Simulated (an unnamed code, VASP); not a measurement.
# AgSn2SeI3: VASP beside the unnamed code

```
Ag Sn Se I
1.0
     3.94557    2.27797    4.69574
    -3.94557    2.27797    4.69574
     0.00000   -4.55595    4.69574
Ag Sn Se I
1 2 1 3
Cartesian
  0.0000 0.0000 13.0297
  0.0000 0.0000 2.2875
  0.0000 0.0000 5.9343
  0.0000 0.0000 8.3976
  2.2037 -1.2723 9.7699
  0.0000 2.5446 9.7699
  -2.2037 -1.2723 9.7699
```

Alike in both runs: task relaxation of cell and atoms; functional PBE; k mesh 2 × 2 × 2; occupations gaussian, width 0.15 eV; no spin polarisation.

```csv
,VASP,unnamed code
version,VASP 6.6.1,unnamed code
potentials or method,"VASP PAW PBE potentials, release 64 (Ag, Sn_d, Se, I)","scalar-relativistic, plane waves, PAW"
plane-wave cutoff (eV),500,420
valence electrons in the cell,66,114
```

The unnamed code gave:

```
gap on the k mesh at the Fermi level, each at its own relaxed structure (eV)  : 1.83
relaxed volume (Å³/atom)                                                      : 51.10
relaxed length of the cell vector where the two differ most in proportion (Å) : 7.526
```

Problem. What did VASP give for the same quantities?

Solution. gap on the k mesh at the Fermi level, each at its own relaxed structure (eV): 1.98; relaxed volume (Å³/atom): 53.69; relaxed length of the cell vector where the two differ most in proportion (Å): 7.688.

VASP's potentials hold 66 valence electrons a cell and the unnamed code's 114, so a difference there can come from the potentials and not from the codes.

The k mesh is coarse, so the values compare programs but aren't converged. Neither program's run includes spin-orbit coupling. Noted on VASP's run: the volume moved by over 15 %.

Time and hardware:

- unnamed code: 95 s of wall time on 1 thread of an Arm Neoverse V1, started by `dft run input.yaml --threads 1 --pin off --max-ram 2560MiB --backend cpu --events-out ev --progress --plain --runs-dir out`.

Each run was timed once on a host shared with other jobs, which can slow it. The unnamed code's time covers its whole relaxation, of 14 steps. The unnamed code was a development build. These times show the scale of the cost.
